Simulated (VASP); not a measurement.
**Hf: single point with PBE**

Hf, a slab with vacuum:

```
Hf
1.0
     5.40733    3.12193    0.00000
    -5.40733    3.12193    0.00000
     0.00000    0.00000   24.35153
Hf
12
Direct
  0.00000 0.66667 0.54844
  0.00297 0.12454 0.52069
  0.45490 0.66369 0.52069
  0.54212 0.21176 0.52069
  0.15561 0.50003 0.64651
  0.16664 0.98892 0.64651
  0.67775 0.51105 0.64651
  0.66667 0.00000 0.63429
  0.00000 0.66667 0.75316
  0.98779 0.15856 0.74000
  0.50411 0.67888 0.74000
  0.50811 0.16256 0.74000
```

```
Program             : VASP 6.6.1
Task                : single point
Functional          : PBE
Potentials or basis : VASP PAW PBE potentials, release 64 (Hf_pv)
Cutoff              : 400 eV
k mesh              : 6 × 6 × 1
Occupations         : methfessel-paxton, width 0.1 eV
Spin                : no spin polarisation
```

```
Largest force          : 1.074 eV/Å
Band gap on the k mesh : zero (bands 60 and 61 overlap by 0.33 eV)
```

Forces on the atoms (eV/Å):
```
Hf   0.000  0.000 -1.074
Hf  -0.602  0.332  0.764
Hf   0.589  0.356  0.764
Hf   0.013 -0.688  0.764
Hf   0.206  0.019 -0.170
Hf  -0.120  0.169 -0.170
Hf  -0.086 -0.188 -0.170
Hf   0.000  0.000 -0.711
Hf   0.000  0.000 -0.183
Hf   0.019 -0.009  0.062
Hf  -0.018 -0.012  0.062
Hf  -0.002  0.022  0.062
```

Levels at points of the mesh, in eV from the Fermi level:
| k point | band 58 | band 59 | band 60 | band 61 | band 62 | band 63 |
| --- | --- | --- | --- | --- | --- | --- |
| (0.00, 0.00, 0.00) | 0.07 | 0.07 | 0.15 | 0.80 | 0.80 | 0.81 |
| (0.50, 0.00, 0.00) | -0.52 | -0.34 | -0.27 | -0.14 | -0.05 | 0.07 |

It took 29 min on 1 thread of Oxide Virtual Turin-like Processor, on a shared host, peak memory 0.62 GiB.

Caveat: spin-orbit coupling is left out, which moves the levels of the heavy elements.
